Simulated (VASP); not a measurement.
A run of VASP 6.6.1 is set up as follows.

INCAR

```
SYSTEM = LiSi12O24
  PREC = Accurate
  ENCUT = 650
  EDIFF = 1E-6
  ISMEAR = -1
  SIGMA = 0.02
  LREAL = Auto
  LASPH = .True.
  NELM = 120
  ALGO = Normal
  ISIF = 2
  LWAVE = .False.
  LCHARG = .False.
  GGA = PE
  NBANDS = 122
  NELECT = 194.0
  GGA_COMPAT = .False.
```

Contents of KPOINTS:

```
regular mesh
0
Gamma
  1 1 1
  0 0 0
```

The input POSCAR:

```
LiSi12O24
1.0
   -2.4648500000      4.2692450000      5.4151000000
    4.9297000000      0.0000000000      5.4151000000
    4.9297000000      8.5384910000      0.0000000000
Si O Li
12 24 1
Direct
    0.1491495166      0.5687134961      0.9573288971
    0.4534964460      0.9270874768      0.0410040329
    0.0358262961      0.0208854913      0.2815074425
    0.1185157905      0.5780918437      0.4566412325
    0.4260525280      0.9737554165      0.5241766227
    0.0340260520      0.0052714679      0.7542005312
    0.6377429017      0.0458271155      0.2088213603
    0.9200179178      0.4340660327      0.2951479488
    0.5200872083      0.5268186660      0.5087690889
    0.6299675950      0.0869720737      0.6954641042
    0.9691592152      0.4124957865      0.7983754818
    0.5573684665      0.5107373856      0.0313705854
    0.3894756474      0.5121512847      0.9524204031
    0.2398834346      0.0373044290      0.1636564173
    1.0110347979      0.5206451341      0.1220408552
    0.6173899847      0.2815777168      0.1319918115
    0.9243203975      0.2119282405      0.3525505578
    0.6377469877      0.9683729362      0.0695909689
    0.3407786149      0.4598529524      0.4915777978
    0.1918943991      0.0900579194      0.5989882517
    0.9767146370      0.5328419733      0.6296740161
    0.6019206619      0.3444515196      0.6362662002
    0.9650737183      0.1954403996      0.8174938468
    0.5837210493      1.0101553334      0.5841373879
    0.8638421035      0.9967883558      0.2300695075
    0.6946710523      0.5492579611      0.3550485775
    0.4528577345      0.0154808004      0.3594358045
    0.0852753537      0.8116425240      0.4057319522
    0.4611866455      0.7229650784      0.5779570676
    0.0659899005      0.4909157891      0.3509721972
    0.8477684035      0.9665286547      0.7173713695
    0.7353370663      0.5210386239      0.8723515556
    0.4555187718      0.0083138444      0.8682071295
    0.1279455232      0.8110399065      0.8575132556
    0.4619435176      0.6919594574      0.1059027816
    0.1470865056      0.4385721156      0.8453896211
    0.6067555589      0.5669993118      0.7146124373
```

Potentials or basis: VASP PAW PBE potentials, release 64 (Si, O, Li_sv).

Command:

```bash
$ cat potpaw_PBE.64/Si/POTCAR potpaw_PBE.64/O/POTCAR potpaw_PBE.64/Li_sv/POTCAR > POTCAR
$ mpirun -np 1 vasp_gam > vasp.out
```

What does it give for the largest force?

5.846 eV/Å.

Forces in eV/Å, atoms in the order of the input:
```
Si  -1.951 -0.877  2.548
Si   3.228 -0.077 -0.670
Si   0.053  1.106 -1.663
Si   0.209  2.598 -0.953
Si   3.120  2.869 -4.026
Si   0.110 -2.206  0.560
Si  -0.477 -0.598  2.443
Si   1.862 -0.869  2.050
Si   0.271 -1.434 -0.410
Si   3.272  1.986 -0.032
Si   1.742 -0.799  0.946
Si  -3.154 -1.324 -2.767
O    0.719 -0.499 -1.077
O   -3.277 -1.388  2.482
O   -0.463 -2.319 -0.131
O    2.375 -0.624  1.416
O   -2.544  1.367 -2.364
O    0.243  1.608  0.161
O    0.360 -1.368  0.514
O   -2.664  0.508  0.280
O   -0.341 -2.069  0.414
O   -1.389  2.609 -1.557
O    0.031  1.334 -2.070
O   -0.934 -1.034  0.168
O   -0.425 -1.782 -2.572
O    1.137 -0.715  0.095
O   -2.919 -4.172  2.548
O    0.899  0.032  1.244
O   -0.448 -0.181 -0.389
O    0.213  2.177  1.333
O    0.400  0.188  0.581
O    0.884  1.293  0.900
O   -1.005 -1.421  2.167
O   -1.165  2.711 -2.436
O    0.132  0.723 -0.029
O    1.609  1.463  0.387
Li   0.285  1.186 -0.090
```

Caveat: the k points lie up to 0.94 Å⁻¹ apart, too coarse for converged energies, forces and pressures; the cell carries a net charge on a neutralising background, which shifts energy and pressure; the atoms stand as in a frame of molecular dynamics.

Run time: the PBE single point behind this (37 atoms in its input) needed 3.8 min of wall time on one MPI rank of Intel Xeon 8481C. The host was shared with other jobs, which can slow a run.
